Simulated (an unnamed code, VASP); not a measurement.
**One calculation of MgO, two programs**

POSCAR

```
MgO
1.0
    3.2882172281      0.0000000000      0.0000000000
   -1.6441086140      2.8476796527      0.0000000000
    0.0000000000      0.0000000000      4.9336789493
Mg O
2 2
Direct
    0.3333333333      0.6666666667     -0.0132222107
    0.6666666667      0.3333333333      0.4867777893
    0.3333333333      0.6666666667      0.3882222107
    0.6666666667      0.3333333333      0.8882222107
```

Contents of INCAR.step1:

```
PREC = Accurate ; ENCUT = 520
EDIFF = 1E-5 ; ISMEAR = 0
SIGMA = 0.01 ; LREAL = False
LASPH = True ; NELM = 60
ALGO = Normal ; ISIF = 2
LWAVE = True ; NBANDS = 16
GGA = PE
```

File INCAR.step2:

```
PREC = Accurate ; ENCUT = 520
EDIFF = 1E-6 ; ISMEAR = 0
SIGMA = 0.01 ; LREAL = False
LASPH = True ; NELM = 60
ALGO = Normal ; ISIF = 2
LWAVE = False ; LCHARG = True
GGA = PE ; LHFCALC = True
HFSCREEN = 0.2079 ; PRECFOCK = Normal
LELF = True ; LVHAR = True
NBANDS = 16 ; ISTART = 1
```

File KPOINTS:

```
regular mesh
0
Gamma
  6 6 4
```

Input for the unnamed code:

```yaml
crystal:
  lattice:
    - [3.2882172281, 0.0, 0.0]
    - [-1.644108614, 2.8476796527, 0.0]
    - [0.0, 0.0, 4.9336789493]
  atoms:
    - { symbol: Mg, position: [0.3333333333, 0.6666666667, -0.0132222107] }
    - { symbol: Mg, position: [0.6666666667, 0.3333333333, 0.4867777893] }
    - { symbol: O, position: [0.3333333333, 0.6666666667, 0.3882222107] }
    - { symbol: O, position: [0.6666666667, 0.3333333333, 0.8882222107] }
kpoints:
  mp_grid: { grid: [6, 6, 4] }
  band_path:
    path:
      - [0.0, 0.0, 0.0]
      - [0.5, 0.0, 0.0]
      - [0.3333333333, 0.3333333333, 0.0]
      - [0.0, 0.0, 0.5]
      - [0.5, 0.0, 0.5]
      - [0.3333333333, 0.3333333333, 0.5]
    npoints: 1
hamiltonian:
  xc: hse06
scf:
  occupations: { method: fixed }
  n_extra_bands: 5
output:
  forces: true
  stress: true
  eigenvalues: true
```

Change from the starting cell: uniaxial_z strain -2.0%.

Alike in both runs: task single point; functional HSE06; k mesh 6 × 6 × 4; no spin polarisation.

|  | VASP | unnamed code |
| --- | --- | --- |
| version | VASP 6.6.1 | unnamed code |
| potentials or method | VASP PAW PBE potentials, release 64 (Mg, O) | plane waves, PAW |
| plane-wave cutoff (eV) | 520 | 420 |
| occupations | gaussian, width 0.01 eV | fixed |
| valence electrons in the cell | 16 | 32 |

```csv
,VASP,unnamed code,unnamed code less VASP
gap on the k mesh at the Fermi level (eV),5.16,5.19,+0.030
pressure (GPa),2.1,2.2,+0.05
"traceless stress, the component that is largest in VASP (GPa)",0.17,0.16,-0.014
rms of the force components (eV/Å),0.004,0.004,+0.0009
```

Atom by atom the forces differ by 0.001 eV/Å (rms over components). VASP's potentials hold 16 valence electrons a cell and the unnamed code's 32, so a difference there can come from the potentials and not from the codes. The unnamed code's warnings: stress exchange threshold loose, stress scf threshold loose.

Cost of the runs:

|  | unnamed code | VASP |
| --- | --- | --- |
| wall time | 29 s | not given |
| run on | 2 threads | 1 core |
| processor | AMD EPYC 7R13 (Zen 3) | Intel Xeon 6975P-C (Granite Rapids) |
| GPUs | 1 NVIDIA H100 GPU | none |
| launch command | not recorded | `mpirun -np 1 vasp_std > vasp.out` |

Each run was timed once on a shared host, so it is rough. A time includes anything else that the run computed. The unnamed code was a development build. These times show the scale of the cost.
